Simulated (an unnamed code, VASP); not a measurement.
Two plane-wave programs on CrBiF3

```
Cr Bi F
1.0
     4.17114    0.00000    0.00000
     0.00000    4.17114    0.00000
     0.00000    0.00000    4.17114
Cr Bi F
1 1 3
Direct
  0.00000 0.00000 0.00000
  0.50000 0.50000 0.50000
  0.50000 0.50000 0.00000
  0.50000 0.00000 0.50000
  0.00000 0.50000 0.50000
```

Change from the starting cell: species swapped into the Ti3InC type (Pm-3m, No. 221).

Alike in both runs: task relaxation of cell and atoms; functional PBE; k mesh 4 × 4 × 4; occupations gaussian, width 0.1 eV; collinear spin.

|  | VASP | unnamed code |
| --- | --- | --- |
| version | VASP 6.6.1 | unnamed code |
| potentials or method | VASP PAW PBE potentials, release 64 (Cr_pv, Bi_d, F), cutoff 600 eV | scalar-relativistic, plane waves, PAW |
| valence electrons in the cell | 48 | 50 |

|  | VASP | unnamed code | unnamed code less VASP |
| --- | --- | --- | --- |
| gap on the k mesh at the Fermi level, each at its own relaxed structure (eV) | none | none | - |
| net moment per atom (μB) | 1.17 | 1.17 | -0.001 |
| size of the moment on the site where the two differ most (μB) | 4.50 | 4.81 | +0.318 |
| relaxed volume (Å³/atom) | 20.34 | 20.41 | +0.080 |
| relaxed cell length with the largest relative difference (Å) | 4.667 | 4.673 | +0.0061 |

Site moments also hang on the region over which each program counts them. A gap of «none» marks a metal or a gap that the smearing closes. VASP's potentials hold 48 valence electrons a cell and the unnamed code's 50, so a difference there can come from the potentials and not from the codes.

The k mesh is coarse, so the values compare programs but aren't converged. Neither program's run includes spin-orbit coupling. Noted on VASP's run: the volume moved by over 15 %.

How long it took:

- unnamed code: 35 s of wall time on 1 thread of an Arm Neoverse V1, started by `dft run input.yaml --threads 1 --pin off --max-ram 2048MiB --backend cpu --events-out ev --progress --plain --runs-dir out`.

Each run was timed once on a host shared with other jobs, which can slow it. The unnamed code's time covers its whole relaxation, of 8 steps. The unnamed code was a development build. These times show the scale of the cost.
